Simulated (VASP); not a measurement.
Wanted: the native input for a VASP 6.6.1 run.

* Task: electric field gradients
* Functional: PBEsol
* Potentials or basis: VASP PAW PBE potentials, release 64 (Rb_sv)
* Cutoff: 400 eV
* k mesh: 8 × 8 × 8
* Occupations: fermi-dirac, width 0.05 eV
* Spin: no spin polarisation
* Dipole correction: no
* Further INCAR settings: ALGO = Normal; EDIFF = 1e-08; NBANDS = 10

The structure of Rb lies in POSCAR:

```
Rb
1.0
   -2.8060000000      2.8060000000      2.8621200000
    2.8060000000     -2.8060000000      2.8621200000
    2.8060000000      2.8060000000     -2.8621200000
Rb
1
Direct
    0.0000000000      0.0000000000      0.0000000000
```

This cell differs from its parent crystal: zz strain of +2 %.

One way to write it, as run:

INCAR

```
PREC = Accurate
ENCUT = 400
EDIFF = 1E-8
ISMEAR = -1
SIGMA = 0.05
LREAL = F
LASPH = T
NELM = 120
ALGO = Normal
ISIF = 2
LWAVE = F
LCHARG = F
GGA = PS
LEFG = T
NBANDS = 10
GGA_COMPAT = F
```

KPOINTS

```
Automatic mesh
0
Gamma
  8 8 8
```

Potentials or basis: VASP PAW PBE potentials, release 64 (Rb_sv).

Launch:

```sh
$ cat potpaw_PBE.64/Rb_sv/POTCAR > POTCAR
$ mpirun -np 1 vasp_std > vasp.out
```

Results of the run:

| Item | Value |
| --- | --- |
| Pressure | -0.1 GPa |
| Band gap on the k mesh | zero (an odd number of electrons rules out a gap without spin polarisation) |
| Largest electric field gradient by atom | Rb -0.24 V/Å² |

Caveat: the cell differs from its parent crystal (zz strain of +2 %); without QUAD_EFG the Cq values of the log hold for a quadrupole moment of 1 mb, not for the nuclei; the PAW data sets were made with another functional, which shifts forces and pressure a little.

Run time: 20 s on 1 thread of Intel Xeon 8481C, with other jobs on the host, peak memory 0.18 GiB.
